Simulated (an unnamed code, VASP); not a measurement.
ZnSi3N in VASP and in the unnamed code

```
CELL_PARAMETERS angstrom
4.22133 0.00000 0.00000
-2.11066 3.65578 0.00000
0.00000 0.00000 4.82306
ATOMIC_POSITIONS crystal
Zn 0.66667 0.33333 0.00000
Si 0.33333 0.66667 0.50000
Si 0.33333 0.66667 0.00000
Si 0.00000 0.00000 0.50000
N 0.66667 0.33333 0.50000
```

Alike in both runs: task relaxation of cell and atoms; functional PBE; k mesh 12 × 12 × 8; occupations gaussian, width 0.1 eV; no spin polarisation.

|  | VASP | unnamed code |
| --- | --- | --- |
| version | VASP 6.6.1 | unnamed code |
| potentials or method | VASP PAW PBE potentials, release 64 (Zn, Si, N) | scalar-relativistic, plane waves, PAW |
| plane-wave cutoff (eV) | 600 | 420 |
| valence electrons in the cell | 29 | 29 |

|  | VASP | unnamed code | unnamed code less VASP |
| --- | --- | --- | --- |
| gap on the k mesh at the Fermi level, each at its own relaxed structure (eV) | none | none | - |
| relaxed volume (Å³/atom) | 14.87 | 14.88 | +0.007 |
| relaxed length of the cell vector where the two differ most in proportion (Å) | 4.176 | 4.178 | +0.0018 |

A gap of «none» marks a metal or a gap that the smearing closes.

Time and hardware:

- unnamed code: 145 s of wall time on 1 thread of an Intel Xeon at 2.7 GHz, started by `dft run input.yaml --threads 1 --pin off --max-ram 2560MiB --backend cpu --events-out ev --progress --plain --runs-dir out`.

Each run was timed once on a shared host, so it is rough. The unnamed code's time covers its whole relaxation, of 9 steps. The unnamed code was a development build.
